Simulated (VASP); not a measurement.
Write the native input for VASP 6.6.1 that does the following.

| Item | Value |
| --- | --- |
| Task | relaxation of cell and atoms |
| Functional | PBE |
| Potentials or basis | VASP PAW PBE potentials, release 64 (B, Pd) |
| Cutoff | 500 eV |
| k mesh | 6 × 6 × 6 |
| Occupations | gaussian, width 0.1 eV |
| Spin | no spin polarisation |
| Dipole correction | no |
| Further INCAR settings | ALGO = Normal; EDIFF = 1e-07; IBRION = 2; EDIFFG = -0.04; NSW = 90; ISIF = 3 |

The structure of B2Pd lies in POSCAR:

```
B2Pd
1.0
    3.6190085190      0.0000000000      0.0000000000
   -1.8095042595      3.1341533139      0.0000000000
    0.0000000000      0.0000000000      3.7369952926
B Pd
2 1
Direct
    0.3333333333      0.6666666667      0.5000000000
    0.6666666667      0.3333333333      0.5000000000
    0.0000000000      0.0000000000      0.5000000000
```

The cell was generated, and may not be a known phase.

These files were run (other wordings do the same):

INCAR

```
PREC = Accurate ; ENCUT = 500
EDIFF = 1E-7 ; ISMEAR = 0
SIGMA = 0.1 ; LREAL = F
LASPH = T ; NELM = 120
ALGO = Normal ; ISIF = 3
LWAVE = F ; LCHARG = F
GGA = PE ; IBRION = 2
NSW = 90 ; EDIFFG = -0.04
GGA_COMPAT = F ; NELMIN = 4
```

KPOINTS

```
regular mesh
0
Gamma
  6 6 6
```

Potentials or basis: VASP PAW PBE potentials, release 64 (B, Pd).

The run is started by

```sh
$ cat potpaw_PBE.64/B/POTCAR potpaw_PBE.64/Pd/POTCAR > POTCAR
$ mpirun -np 1 vasp_std > vasp.out
```

Results of the run:

```json
{
  "Pressure after relaxing": "0.1 GPa",
  "Band gap on the k mesh": "zero (bands 8 and 9 overlap by 3.03 eV)"
}
```

Wall time 15 s on 1 thread of Intel Xeon 8481C, on a shared host, peak memory 0.16 GiB.
